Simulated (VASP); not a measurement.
Set up this calculation in VASP 6.6.1, as the native input.

```
Task                   : single point
Functional             : PBE
Dispersion             : D3(BJ)
Potentials or basis    : VASP PAW PBE potentials, release 64 (Ti_sv)
Cutoff                 : 400 eV
k mesh                 : 15 × 15 × 1
Occupations            : methfessel-paxton, width 0.1 eV
Spin                   : no spin polarisation
Dipole correction      : yes
Further INCAR settings : ALGO = Normal; EDIFF = 1e-06; NBANDS = 25; NELMDL = -8
```

The structure of Ti lies in POSCAR:

```
Ti
1.0
    2.8939869520      0.0000000000      0.0000000000
   -1.4469934760      2.5062662187      0.0000000000
    0.0000000000      0.0000000000     28.4769216780
Ti
3
Direct
    0.6666666667      0.3333333333      0.2458130861
    0.3333333333      0.6666666667      0.3221370146
    0.6666666667      0.3333333333      0.4061186656
```

The input as run:

INCAR

```
SYSTEM = Ti
PREC = Accurate
ENCUT = 400
EDIFF = 1E-6
ISMEAR = 1
SIGMA = 0.1
LREAL = .False.
LASPH = .True.
NELM = 120
ALGO = Normal
ISIF = 2
LWAVE = .False.
LCHARG = .True.
LDIPOL = .True.
IDIPOL = 3
DIPOL = 0.5 0.5 0.325
GGA = PE
IVDW = 12
LELF = .True.
LVHAR = .True.
LVACPOTAV = .True.
NBANDS = 25
GGA_COMPAT = .False.
NELMDL = -8
```

KPOINTS

```
Automatic mesh
0
Gamma
  15 15 1
  0 0 0
```

Potentials or basis: VASP PAW PBE potentials, release 64 (Ti_sv).

The run is started by

```console
$ cat potpaw_PBE.64/Ti_sv/POTCAR > POTCAR
$ mpirun -np 1 vasp_std > vasp.out
```

Results of the run:

| Item | Value |
| --- | --- |
| Largest force | 0.537 eV/Å |
| Band gap on the k mesh | zero (bands 18 and 19 overlap by 0.80 eV) |
| Dispersion energy per atom | -0.414 eV |

Run time: 2.9 min on 1 thread of Intel Xeon 8481C, with other jobs on the host, peak memory 0.3 GiB.
